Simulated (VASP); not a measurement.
Here is a VASP 6.6.1 calculation.

Contents of INCAR:

```
  ALGO = Normal
  EDIFF = 1E-6
  EDIFFG = -0.005
  ENCUT = 600
  GGA = PE
  IBRION = 2
  ISIF = 3
  ISMEAR = -1
  LASPH = True
  LCHARG = False
  LREAL = False
  LWAVE = False
  NELM = 100
  NSW = 80
  PREC = Accurate
  SIGMA = 0.02
```

KPOINTS

```
k-points
0
Gamma
  8 8 8
```

The input POSCAR:

```
CdAs2C
1.0
    1.8381787526      1.0612729977      6.0034666667
   -1.8381787526      1.0612729977      6.0034666667
    0.0000000000     -2.1225459953      6.0034666667
Cd C As
1 1 2
Direct
    1.0000000000      0.0000000000      0.0000000000
    0.5000000000      0.5000000000      0.5000000000
    0.3750000000      0.3750000000      0.3750000000
    0.8750000000      0.8750000000      0.8750000000
```

Potentials or basis: VASP PAW PBE potentials, release 64 (Cd, C, As).

Run with:

```console
$ cat potpaw_PBE.64/Cd/POTCAR potpaw_PBE.64/C/POTCAR potpaw_PBE.64/As/POTCAR > POTCAR
$ mpirun -np 1 vasp_std > vasp.out
```

(1) Predict the relaxed volume.

(2) Predict the band gap on the k mesh.

Results:

(1) 18.57 Å³/atom.

(2) zero (bands 13 and 14 overlap by 2.90 eV).

Caveat: a cell axis changed by over 15 % at a fixed basis, so the end point is rough.

Run time: the PBE cell relaxation behind this (4 atoms in its input) took 63 min of wall time on one MPI rank of Intel Xeon 6975P-C (Granite Rapids). The host was shared with other jobs, which can slow a run.
